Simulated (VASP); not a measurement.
Set up this calculation in VASP 6.6.1, as the native input.

```
Task                   : relaxation of cell and atoms
Functional             : PBE
Potentials or basis    : VASP PAW PBE potentials, release 64 (Zr_sv, S)
Cutoff                 : 500 eV
k mesh                 : 8 × 8 × 6
Occupations            : methfessel-paxton, width 0.1 eV
Spin                   : no spin polarisation
Target pressure        : 30 GPa
Dipole correction      : no
Further INCAR settings : ALGO = Normal; EDIFF = 1e-07; IBRION = 2; EDIFFG = -0.01; NSW = 80; ISIF = 3
```

The structure of ZrS lies in POSCAR:

```
ZrS
1.0
    2.9900000000      0.0000000000      0.0000000000
    0.0000000000      2.9900000000      0.0000000000
    0.0000000000      0.0000000000      4.0365000000
Zr S
1 1
Direct
    0.0000000000      0.0000000000      0.0000000000
    0.5000000000      0.5000000000      0.5000000000
```

The input as run:

INCAR

```
SYSTEM = ZrS
ALGO = Normal
EDIFF = 1E-7
EDIFFG = -0.01
ENCUT = 500
GGA = PE
GGA_COMPAT = .False.
IBRION = 2
ISIF = 3
ISMEAR = 1
LASPH = .True.
LCHARG = .False.
LREAL = .False.
LWAVE = .False.
NELM = 120
NELMIN = 4
NSW = 80
PREC = Accurate
PSTRESS = 300.0
SIGMA = 0.1
```

KPOINTS

```
k-points
0
Gamma
  8 8 6
  0 0 0
```

Potentials or basis: VASP PAW PBE potentials, release 64 (Zr_sv, S).

The run is started by

```bash
$ cat potpaw_PBE.64/Zr_sv/POTCAR potpaw_PBE.64/S/POTCAR > POTCAR
$ mpirun -np 1 vasp_std > vasp.out
```

Results of the run:

```yaml
Relaxed_volume: 14.38 Å³/atom
Relaxed_cell: a = 3.067 Å, b = 3.067 Å, c = 3.057 Å, α = 90.00°, β = 90.00°, γ = 90.00°
Space_group_after_relaxing_to_0.05_Å: Pm-3m (No. 221)
Energy_change_on_relaxing_the_enthalpy_is_what_falls: -460.2 meV/atom
Ionic_steps: 15
Pressure_after_relaxing: 30.0 GPa
Band_gap_on_the_k_mesh: zero (band 9 reaches 17.60 eV, above the bottom of band 10 at 10.83 eV)
```

Caveat: the cell is relaxed towards a set pressure, so the enthalpy falls and the energy may rise; the volume moved by over 15 % at a fixed basis, so the end points are rough.

Run time: 7.3 min on 1 thread of AMD EPYC 7R43 64-Core Processor (Zen 3) (shared host), peak memory 0.14 GiB.
